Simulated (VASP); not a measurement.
# CoSi2 (I4/mmm) in VASP: further runs

The runs below take CoSi2 through electric field gradients, with PBE.

Program: VASP 6.6.1. These are calculated values, not measurements. Logs are shortened: lines on timing, memory, paths and dates and some standing lists are left out, and cuts for length are marked.

### 1 The cell of the first run

Symmetry: I4/mmm, No. 139, tetragonal system. The conventional cell has a = 3.794 Å, b = 3.794 Å, c = 5.419 Å, α = 90.00°, β = 90.00°, γ = 90.00°. Co (site symmetry 4/mmm) has 8 Si at 2.33 Å within 3.1 Å. Si (site symmetry -4m2) has 4 Co at 2.33 Å and 6 Si at 2.68 to 2.71 Å within 3.1 Å.

### 2 Electric field gradients, PBE, collinear spin, ferromagnetic start (zz strain of +1 %)

INCAR reads:

```
SYSTEM = CoSi2
  ALGO = Normal
  EDIFF = 1E-8
  ENCUT = 520
  GGA = PE
  ISIF = 2
  ISMEAR = -1
  ISPIN = 2
  LASPH = .TRUE.
  LCHARG = .FALSE.
  LEFG = .TRUE.
  LMAXMIX = 4
  LORBIT = 11
  LREAL = .FALSE.
  LWAVE = .FALSE.
  MAGMOM = 2 0 0
  NBANDS = 20
  NELM = 150
  PREC = Accurate
  SIGMA = 0.05
```

KPOINTS reads:

```
k-points
0
G
  11 11 11
  0 0 0
```

POSCAR reads:

```
CoSi2
1.0
    0.0000000000      2.6825000000      2.7093250000
    2.6825000000      0.0000000000      2.7093250000
    2.6825000000      2.6825000000      0.0000000000
Co Si
1 2
Direct
    0.0000000000      0.0000000000      0.0000000000
    0.2500000000      0.2500000000      0.2500000000
    0.7500000000      0.7500000000      0.7500000000
```

Potentials or basis: VASP PAW PBE potentials, release 64 (Co, Si).

On the command line:

```console
$ cat potpaw_PBE.64/Co/POTCAR potpaw_PBE.64/Si/POTCAR > POTCAR
$ mpirun -np 1 vasp_std > vasp.out
```

OUTCAR:

```text
SYSTEM = CoSi2
   EDIFF = 1E-8
   ENCUT = 520
   GGA = PE
   ISIF = 2
   ISMEAR = -1
   ISPIN = 2
   LASPH = .TRUE.
   LORBIT = 11
   LREAL = .FALSE.
   NELM = 150
   PREC = Accurate

 ion  position               nearest neighbor table
   1  0.000  0.000  0.000-   3 2.33   2 2.33   3 2.33   2 2.33   3 2.33   3 2.33   2 2.33   2 2.33

   2  0.250  0.250  0.250-   1 2.33   1 2.33   1 2.33   1 2.33   3 2.68   3 2.68   3 2.68   3 2.68
                             3 2.71   3 2.71
   3  0.750  0.750  0.750-   1 2.33   1 2.33   1 2.33   1 2.33   2 2.68   2 2.68   2 2.68   2 2.68
                             2 2.71   2 2.71

  LATTYP: Found a body centered tetragonal cell.
 ALAT       =     3.7936278811
 C/A-ratio  =     1.4283556980

  Lattice vectors:

 A1 = (  -2.6825000000,   0.0000000000,   2.7093250000)
 A2 = (   2.6825000000,   0.0000000000,   2.7093250000)
 A3 = (   0.0000000000,   2.6825000000,  -2.7093250000)

Analysis of symmetry for initial positions (statically):
=====================================================================
 Subroutine PRICEL returns:
 Original cell was already a primitive cell.

 Routine SETGRP: Setting up the symmetry group for a
 body centered tetragonal supercell.

 Subroutine GETGRP returns: Found 16 space group operations
 (whereof 16 operations were pure point group operations)
 out of a pool of 16 trial point group operations.

The static configuration has the point symmetry D_4h.

Analysis of symmetry for dynamics (positions and initial velocities):
=====================================================================
 Subroutine PRICEL returns:
 Original cell was already a primitive cell.

 Routine SETGRP: Setting up the symmetry group for a
 body centered tetragonal supercell.

 Subroutine GETGRP returns: Found 16 space group operations
 (whereof 16 operations were pure point group operations)
 out of a pool of 16 trial point group operations.

The dynamic configuration has the point symmetry D_4h.

Analysis of structural, dynamic, and magnetic symmetry:
=====================================================================
 Subroutine PRICEL returns:
[... 730 lines left out ...]
      4       5.9134      1.00000
      5       8.0096      1.00000
      6       8.0556      1.00000
[... 541 lines left out ...]
     19      24.0657      0.00000
     20      25.9199      0.00000

 [... further k-points ...]

------------------------ aborting loop because EDIFF is reached ----------------------------------------

  FORCE on cell =-STRESS in cart. coord.  units (eV):
  Direction    XX          YY          ZZ          XY          YZ          ZX
  --------------------------------------------------------------------------------------
  -------------------------------------------------------------------------------------
  Total       -0.5113375     -0.5113375     -0.7247924      0.0000000      0.0000000     -0.0000000
  in kB      -21.0110457    -21.0110457    -29.7819845      0.0000000      0.0000000     -0.0000000
  external PRESSURE =     -23.9346920 kB  Pullay stress =       0.0000000 kB

 VOLUME and BASIS-vectors are now :
 -----------------------------------------------------------------------------
  energy-cutoff  :      520.00
  volume of cell :       38.99
      direct lattice vectors                 reciprocal lattice vectors
     0.000000000  2.682500000  2.709325000    -0.186393290  0.186393290  0.184547812
     2.682500000  0.000000000  2.709325000     0.186393290 -0.186393290  0.184547812
     2.682500000  2.682500000  0.000000000     0.186393290  0.186393290 -0.184547812

 POSITION                                       TOTAL-FORCE (eV/Angst)
 -----------------------------------------------------------------------------------
      0.00000      0.00000      0.00000        -0.000000     -0.000000     -0.000000
      1.34125      1.34125      1.35466        -0.000000     -0.000000      0.000000
      4.02375      4.02375      4.06399         0.000000      0.000000     -0.000000
 -----------------------------------------------------------------------------------
    total drift:                               -0.000000     -0.000000      0.000000

  FREE ENERGIE OF THE ION-ELECTRON SYSTEM (eV)
  ---------------------------------------------------
  free  energy   TOTEN  =       -19.2953672653 eV

  energy  without entropy=      -19.2868759466  energy(sigma->0) =      -19.29112161

 Electric field gradients (V/A^2)
---------------------------------------------------------------------
 ion       V_xx      V_yy      V_zz      V_xy      V_xz      V_yz
---------------------------------------------------------------------
   1      -0.118    -0.118     0.237    -0.002    -0.001    -0.001
   2      -0.113    -0.113     0.226    -0.000    -0.000    -0.000
   3      -0.113    -0.113     0.226    -0.000    -0.000    -0.000
---------------------------------------------------------------------

 Electric field gradients after diagonalization (V/A^2)
 (convention: |V_zz| > |V_xx| > |V_yy|)
----------------------------------------------------------------------
 ion       V_xx      V_yy      V_zz     asymmetry (V_yy - V_xx)/ V_zz
----------------------------------------------------------------------
   1      -0.120    -0.117     0.237       0.013
   2      -0.113    -0.113     0.226       0.001
   3      -0.113    -0.113     0.226       0.001
----------------------------------------------------------------------

           NMR quadrupolar parameters

 Cq : quadrupolar parameter    Cq=e*Q*V_zz/h
 eta: asymmetry parameters     (V_yy - V_xx)/ V_zz
 Q  : nuclear electric quadrupole moment in mb (millibarn)
----------------------------------------------------------------------
 ion       Cq(MHz)       eta       Q (mb)
----------------------------------------------------------------------
   1       0.001       0.013       1.000
   2       0.001       0.001       1.000
   3       0.001       0.001       1.000
----------------------------------------------------------------------

 total charge

# of ion       s       p       d       tot
------------------------------------------
    1        0.533   0.702   7.579   8.814
    2        0.717   0.864   0.000   1.581
    3        0.717   0.864   0.000   1.581
--------------------------------------------------
tot          1.967   2.429   7.579  11.975

 magnetization (x)

# of ion       s       p       d       tot
------------------------------------------
    1       -0.000  -0.000  -0.000  -0.000
    2        0.000  -0.000   0.000  -0.000
    3        0.000  -0.000   0.000  -0.000
--------------------------------------------------
tot         -0.000  -0.000  -0.000  -0.000
```

OSZICAR:

```text
N       E                     dE             d eps       ncg     rms          rms(c)
DAV:   1     0.677595614620E+02    0.67760E+02   -0.65619E+03 10136   0.808E+02
DAV:   2    -0.158521041246E+02   -0.83612E+02   -0.73096E+02 10640   0.185E+02
DAV:   3    -0.203114781052E+02   -0.44594E+01   -0.43013E+01 12196   0.453E+01
[... 11 lines left out ...]
DAV:  15    -0.192953672740E+02   -0.90174E-06   -0.19708E-06 11232   0.759E-03    0.516E-03
DAV:  16    -0.192953671365E+02    0.13754E-06   -0.12216E-07 12012   0.319E-03    0.136E-03
DAV:  17    -0.192953671819E+02   -0.45405E-07   -0.69405E-09  9148   0.736E-04    0.740E-04
DAV:  18    -0.192953672516E+02   -0.69689E-07   -0.39423E-09  7580   0.567E-04    0.146E-04
DAV:  19    -0.192953672646E+02   -0.13011E-07   -0.15674E-09  6284   0.276E-04    0.599E-05
DAV:  20    -0.192953672653E+02   -0.64847E-09   -0.16498E-10  6132   0.103E-04
   1 F= -.19295367E+02 E0= -.19291122E+02  d E =-.849132E-02  mag=     0.0000
```

stdout:

```text
POSCAR found type information on POSCAR CoSi
 POSCAR found :  2 types and       3 ions
 scaLAPACK will be used
 LDA part: xc-table for (Slater+PW92), standard interpolation
 POSCAR, INCAR and KPOINTS ok, starting setup
 FFT: planning ... GRIDC
 FFT: planning ... GRID_SOFT
 FFT: planning ... GRID
 WAVECAR not read
 entering main loop
ion   1

ion   2

ion   3
```

It took 5.4 min on 1 thread of Intel Xeon Platinum 8375C at 2.90GHz (Ice Lake), shared host; peak memory 0.28 GiB.

Results:

```
Free energy                                           : -19.2954 eV
Pressure                                              : -2.4 GPa
Net moment                                            : 0.00 μB per cell
Largest electric field gradient by atom               : Co +0.24; Si +0.23 V/Å²
Valence electrons inside the program's atomic spheres : Co 8.81; Si 1.58
```

Levels at points of the mesh, in eV from the Fermi level:
Spin up:
```tsv
k point	band 6	band 7	band 8	band 9	band 10	band 11	band 12	band 13
(0.00, 0.00, 0.00)	-1.83	0.62	3.31	3.31	3.37	3.44	3.49	3.49
```
Spin down:
| k point | band 5 | band 6 | band 7 | band 8 | band 9 | band 10 | band 11 | band 12 | band 13 | band 14 |
| --- | --- | --- | --- | --- | --- | --- | --- | --- | --- | --- |
| (0.00, 0.00, 0.00) | -1.88 | -1.83 | 0.62 | 3.31 | 3.31 | 3.37 | 3.44 | 3.49 | 3.49 | 5.39 |

Caveat: the cell differs from its parent crystal (zz strain of +1 %); the moments typed at the start vanished in this run; without QUAD_EFG the Cq values of the log hold for a quadrupole moment of 1 mb, not for the nuclei.

### 3 Electric field gradients, PBE, collinear spin, ferromagnetic start (zz strain of +1 %)

INCAR reads:

```
  PREC = Accurate
  ENCUT = 520
  EDIFF = 1E-8
  ISMEAR = -1
  SIGMA = 0.05
  LREAL = F
  LASPH = T
  NELM = 150
  ALGO = Normal
  ISIF = 2
  LWAVE = F
  LCHARG = F
  ISPIN = 2
  MAGMOM = 2 0 0
  LORBIT = 11
  LMAXMIX = 4
  GGA = PE
  LEFG = T
  NBANDS = 20
```

KPOINTS reads:

```
regular mesh
0
Gamma
  11 11 11
```

POSCAR is that of step 2.

Potentials or basis: VASP PAW PBE potentials, release 64 (Co, Si).

On the command line:

```console
$ cat potpaw_PBE.64/Co/POTCAR potpaw_PBE.64/Si/POTCAR > POTCAR
$ mpirun -np 1 vasp_std > vasp.out
```

OUTCAR:

```text
PREC = Accurate
   ENCUT = 520
   EDIFF = 1E-8
   ISMEAR = -1
   LREAL = F
   LASPH = T
   NELM = 150
   ISIF = 2
   ISPIN = 2
   LORBIT = 11
   GGA = PE

 ion  position               nearest neighbor table
   1  0.000  0.000  0.000-   3 2.33   2 2.33   3 2.33   2 2.33   3 2.33   3 2.33   2 2.33   2 2.33

   2  0.250  0.250  0.250-   1 2.33   1 2.33   1 2.33   1 2.33   3 2.68   3 2.68   3 2.68   3 2.68
                             3 2.71   3 2.71
   3  0.750  0.750  0.750-   1 2.33   1 2.33   1 2.33   1 2.33   2 2.68   2 2.68   2 2.68   2 2.68
                             2 2.71   2 2.71

  LATTYP: Found a body centered tetragonal cell.
 ALAT       =     3.7936278811
 C/A-ratio  =     1.4283556980

  Lattice vectors:

[... 1359 lines left out ...]
 ion       V_xx      V_yy      V_zz     asymmetry (V_yy - V_xx)/ V_zz
----------------------------------------------------------------------
   1      -0.120    -0.117     0.237       0.013
   2      -0.113    -0.113     0.226       0.001
   3      -0.113    -0.113     0.226       0.001
----------------------------------------------------------------------

           NMR quadrupolar parameters

 Cq : quadrupolar parameter    Cq=e*Q*V_zz/h
 eta: asymmetry parameters     (V_yy - V_xx)/ V_zz
 Q  : nuclear electric quadrupole moment in mb (millibarn)
----------------------------------------------------------------------
 ion       Cq(MHz)       eta       Q (mb)
----------------------------------------------------------------------
   1       0.001       0.013       1.000
   2       0.001       0.001       1.000
   3       0.001       0.001       1.000
----------------------------------------------------------------------

 total charge

# of ion       s       p       d       tot
------------------------------------------
    1        0.533   0.702   7.579   8.814
    2        0.717   0.864   0.000   1.581
    3        0.717   0.864   0.000   1.581
--------------------------------------------------
tot          1.967   2.429   7.579  11.975

 magnetization (x)

# of ion       s       p       d       tot
------------------------------------------
    1       -0.000  -0.000  -0.000  -0.000
    2        0.000  -0.000   0.000  -0.000
    3        0.000  -0.000   0.000  -0.000
--------------------------------------------------
tot         -0.000  -0.000  -0.000  -0.000
```

OSZICAR:

```text
N       E                     dE             d eps       ncg     rms          rms(c)
DAV:   1     0.677595614619E+02    0.67760E+02   -0.65619E+03 10136   0.808E+02
DAV:   2    -0.158521041247E+02   -0.83612E+02   -0.73096E+02 10640   0.185E+02
DAV:   3    -0.203114781051E+02   -0.44594E+01   -0.43013E+01 12196   0.453E+01
[... 11 lines left out ...]
DAV:  15    -0.192953672756E+02   -0.90329E-06   -0.19708E-06 11232   0.759E-03    0.516E-03
DAV:  16    -0.192953671373E+02    0.13829E-06   -0.12216E-07 12012   0.319E-03    0.136E-03
DAV:  17    -0.192953671819E+02   -0.44616E-07   -0.69404E-09  9148   0.736E-04    0.740E-04
DAV:  18    -0.192953672521E+02   -0.70218E-07   -0.39420E-09  7580   0.567E-04    0.146E-04
DAV:  19    -0.192953672648E+02   -0.12662E-07   -0.15666E-09  6284   0.276E-04    0.599E-05
DAV:  20    -0.192953672658E+02   -0.10614E-08   -0.16451E-10  6132   0.103E-04
   1 F= -.19295367E+02 E0= -.19291122E+02  d E =-.849132E-02  mag=     0.0000
```

stdout:

```text
POSCAR found type information on POSCAR CoSi
 POSCAR found :  2 types and       3 ions
 scaLAPACK will be used
 LDA part: xc-table for (Slater+PW92), standard interpolation
 POSCAR, INCAR and KPOINTS ok, starting setup
 FFT: planning ... GRIDC
 FFT: planning ... GRID_SOFT
 FFT: planning ... GRID
 WAVECAR not read
 entering main loop
ion   1

ion   2

ion   3
```

It took 2.5 min on 1 thread of AMD EPYC 9R45 (Zen 5), shared host; peak memory 0.25 GiB.

Results:

| Item | Value |
| --- | --- |
| Free energy | -19.2954 eV |
| Pressure | -2.4 GPa |
| Net moment | 0.00 μB per cell |
| Largest electric field gradient by atom | Co +0.24; Si +0.23 V/Å² |
| Valence electrons inside the program's atomic spheres | Co 8.81; Si 1.58 |

Stress tensor (GPa, compression positive):
```
-2.10  0.00  0.00
 0.00 -2.10  0.00
 0.00  0.00 -2.98
```

Caveat: the cell differs from its parent crystal (zz strain of +1 %); the moments typed at the start vanished in this run; without QUAD_EFG the Cq values of the log hold for a quadrupole moment of 1 mb, not for the nuclei.

[end of part 1 of 2]
